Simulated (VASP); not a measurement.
Runs of VASP 6.6.1 on MnS. The structure is that of space group P6_3mc (No. 186), or close to it. The cells are those of the table. 

| level | potentials or basis | spin | fixed moment (μB) | cell | k mesh | grid for exact exchange (PRECFOCK) | share of exact exchange | screening parameter | gap on the mesh (eV) | pressure (GPa) | moment (μB) | largest force (eV/Å) |
| --- | --- | --- | --- | --- | --- | --- | --- | --- | --- | --- | --- | --- |
| PBE | VASP PAW PBE potentials, release 64 (Mn_pv, S) | collinear, ferromagnetic start | - | a = 4.008, b = 4.008, c = 6.466 Å, angles 90.0, 90.0, 120.0°, 4 atoms | 8 × 8 × 4 | - | - | - | none | 0.0 | (b) | - |
| PBEsol | VASP PAW PBE potentials, release 64 (Mn_pv, S) | collinear, ferromagnetic start | 10.0 | a = 3.954, b = 3.954, c = 6.343 Å, angles 90.0, 90.0, 120.0°, 4 atoms | 7 × 7 × 4 | - | - | - | - | 0.5 | 10.00 | 0.27 |
| BLYP | VASP PAW PBE potentials, release 64 (Mn_pv, S) | collinear, ferromagnetic start | - | a = 4.071, b = 4.071, c = 6.591 Å, angles 90.0, 90.0, 120.0°, 4 atoms | 8 × 8 × 4 | - | - | - | - | 0.0 | 9.97 | - |
| PBEsol | VASP PAW PBE potentials, release 64 (Mn_pv, S) | collinear, antiferromagnetic start | - | a = 3.954, b = 3.954, c = 6.343 Å, angles 90.0, 90.0, 120.0°, 4 atoms | 8 × 8 × 4 | - | - | - | 0.77 | -3.6 | 0.00 | 0.18 |
| PBE-based screened hybrid | VASP PAW PBE potentials, release 64 (Mn_pv, S) | collinear, ferromagnetic start | - | a = 3.954, b = 3.954, c = 6.343 Å, angles 90.0, 90.0, 120.0°, 4 atoms | 4 × 4 × 2 | Normal | 0.25 | 0.15 1/Å | 2.19 | 4.9 | 10.00 | (a) |
| PBEsol | VASP PAW PBE potentials, release 64 (Mn_pv, S) | collinear, ferrimagnetic start | - | a = 3.954, b = 3.954, c = 6.343 Å, angles 90.0, 90.0, 120.0°, 4 atoms | 8 × 8 × 4 | - | - | - | 0.77 | -3.6 | 0.00 | 0.18 |
| LDA | VASP PAW LDA potentials, release 64 (Mn_pv, S) | collinear, ferromagnetic start | - | a = 3.954, b = 3.954, c = 6.343 Å, angles 90.0, 90.0, 120.0°, 4 atoms | 8 × 8 × 4 | - | - | - | none | -4.7 | (d) | (c) |
| PBEsol | VASP PAW PBE potentials, release 64 (Mn_pv, S) | collinear, ferromagnetic start | - | a = 3.954, b = 3.954, c = 6.343 Å, angles 90.0, 90.0, 120.0°, 4 atoms | 8 × 8 × 4 | - | - | - | none | -0.4 | 9.82 | 0.27 |

Alike in all rows: task single point; cutoff (eV) 520; smearing fermi-dirac 0.05 eV.

Estimate the missing entries.

(a) 0.34; (b) 9.96; (c) 0.24; (d) 9.47.

Caveats: some runs use coarse meshes; the PAW data sets were made with another functional, which shifts forces and pressure a little (some runs); semilocal functionals often make such compounds metallic where correlation or magnetic order opens a gap, which also shifts bond lengths (some runs); the total moment is fixed, so each spin has its own Fermi level (some runs).

A k mesh can miss the band edges.

A gap of «none» marks levels without a gap at the run's occupations.

Cost: 8 timed runs behind this (inputs of 4 atoms) took 1.7 to 6.1 min of wall time each (median 4.4 min), on one MPI rank of various AMD EPYC and Intel Xeon processors, plus one NVIDIA H100 GPU for one of the runs. Of these: LDA single point, 1.7 min on one MPI rank; PBE single point, 2.1 min on one MPI rank; PBEsol single point (4 runs), 4 to 5.4 min each on one MPI rank; BLYP single point, 4.8 min on one MPI rank. Launch command: `mpirun -np 1 vasp_std > vasp.out`. Each time covers all that its run computed. The hosts and some GPUs were shared with other jobs, which can slow a run.
